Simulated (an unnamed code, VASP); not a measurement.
**LiF in VASP and in the unnamed code**

The input INCAR:

```
  ALGO = Normal
  EDIFF = 1E-6
  ENCUT = 520
  ISIF = 2
  ISMEAR = 0
  LASPH = T
  LCHARG = F
  LREAL = F
  LWAVE = F
  NBANDS = 18
  NELM = 100
  PREC = Accurate
  SIGMA = 0.05
```

The input KPOINTS:

```
k-points
0
Gamma
  9 9 6
```

Contents of POSCAR:

```
LiF
1.0
    3.0013074082      0.0000000000      0.0000000000
   -1.5006537041      2.5992084601      0.0000000000
    0.0000000000      0.0000000000      4.2927699860
Li F
2 2
Direct
    0.3333333333      0.6666666667      0.3839784076
    0.6666666667      0.3333333333      0.8839784076
    0.3333333333      0.6666666667      0.9910195924
    0.6666666667      0.3333333333      0.4910195924
```

Input for the unnamed code:

```yaml
crystal:
  lattice:
    - [3.0013074082, 0.0, 0.0]
    - [-1.5006537041, 2.5992084601, 0.0]
    - [0.0, 0.0, 4.292769986]
  atoms:
    - { symbol: Li, position: [0.3333333333, 0.6666666667, 0.3839784076] }
    - { symbol: Li, position: [0.6666666667, 0.3333333333, 0.8839784076] }
    - { symbol: F, position: [0.3333333333, 0.6666666667, 0.9910195924] }
    - { symbol: F, position: [0.6666666667, 0.3333333333, 0.4910195924] }
basis:
  ecutwfc: 520.0
kpoints:
  mp_grid: { grid: [9, 9, 6] }
hamiltonian:
  xc: lda
scf:
  occupations: { method: gaussian, width: 0.05 }
output:
  forces: true
  stress: true
  eigenvalues: true
```

Alike in both runs: task single point; functional LDA; k mesh 9 × 9 × 6; occupations gaussian, width 0.05 eV; no spin polarisation.

```csv
,VASP,unnamed code
version,VASP 6.6.1,unnamed code
potentials or method,"VASP PAW LDA potentials, release 64 (Li_sv, F)","scalar-relativistic, plane waves, PAW"
plane-wave cutoff (eV),520,520
valence electrons in the cell,20,20
```

|  | VASP | unnamed code | unnamed code less VASP |
| --- | --- | --- | --- |
| gap on the k mesh at the Fermi level (eV) | 8.31 | 8.33 | +0.018 |
| least direct gap on the mesh (eV) | 8.31 | 8.33 | +0.018 |
| rms of the force components (eV/Å) | 0.377 | 0.369 | -0.0082 |

LDA's correlation is that of Perdew and Zunger in VASP and of Perdew and Wang (1992) in the unnamed code. Atom by atom the forces differ by 0.008 eV/Å (rms over components).

Noted on VASP's run: the cutoff is under 1.25 times that of the potentials, so the pressure is a little rough.

Cost of the runs:

- unnamed code: 0.79 s of wall time on 1 thread of an AMD EPYC 9R45 (Zen 5), started by `dft run input.yaml --threads 1 --pin off --max-ram 2048MiB --backend cpu --events-out ev --progress --plain --runs-dir out`.

Each run was timed once on a host shared with other jobs, which can slow it. A time includes anything else that the run computed. The unnamed code was a development build. These times show the scale of the cost.
